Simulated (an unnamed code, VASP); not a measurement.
CoSi in VASP and in the unnamed code

```xyz
8
Lattice="4.3858 0.0000 0.0000 0.0000 4.3858 0.0000 0.0000 0.0000 4.3858" Properties=species:S:1:pos:R:3 pbc="T T T"
Co    0.6218    0.6624    0.6794
Co    1.5541    3.7471    2.8317
Co    2.8317    1.5541    3.7471
Co    3.7471    2.8317    1.5541
Si    3.6987    3.6987    3.6987
Si    2.8800    0.6871    1.5058
Si    1.5058    2.8800    0.6871
Si    0.6871    1.5058    2.8800
```

Alike in both runs: task single point; functional PBEsol; k mesh 10 × 10 × 10; occupations gaussian, width 0.15 eV; no spin polarisation.

```csv
,VASP,unnamed code
version,VASP 6.6.1,unnamed code
potentials or method,"VASP PAW PBE potentials, release 64 (Co, Si)","scalar-relativistic, plane waves, PAW"
plane-wave cutoff (eV),520,420
valence electrons in the cell,52,84
```

The unnamed code gave:

* gap on the k mesh at the Fermi level (eV): none
* pressure (GPa): 0.0
* traceless stress, the component that is largest in VASP (GPa): -0.28
* rms of the force components (eV/Å): 0.151

Q: Estimate VASP's values.

A: gap on the k mesh at the Fermi level (eV): none; pressure (GPa): 0.2; traceless stress, the component that is largest in VASP (GPa): -0.29; rms of the force components (eV/Å): 0.152.

VASP's potentials were made for PBE, not for PBEsol. Atom by atom the forces differ by 0.004 eV/Å (rms over components). A gap of «none» marks a metal or a gap that the smearing closes. VASP's potentials hold 52 valence electrons a cell and the unnamed code's 84, so a difference there can come from the potentials and not from the codes.

Time and hardware:

- unnamed code: 34 s of wall time on 2 threads of an AMD EPYC 9R45 (Zen 5), started by `dft run input.yaml --threads 2 --pin off --max-ram 5120MiB --backend cpu --events-out ev --progress --plain --runs-dir out`.

Each time is that of a single run on a shared host, so it is rough. A time includes anything else that the run computed. The unnamed code was a development build.
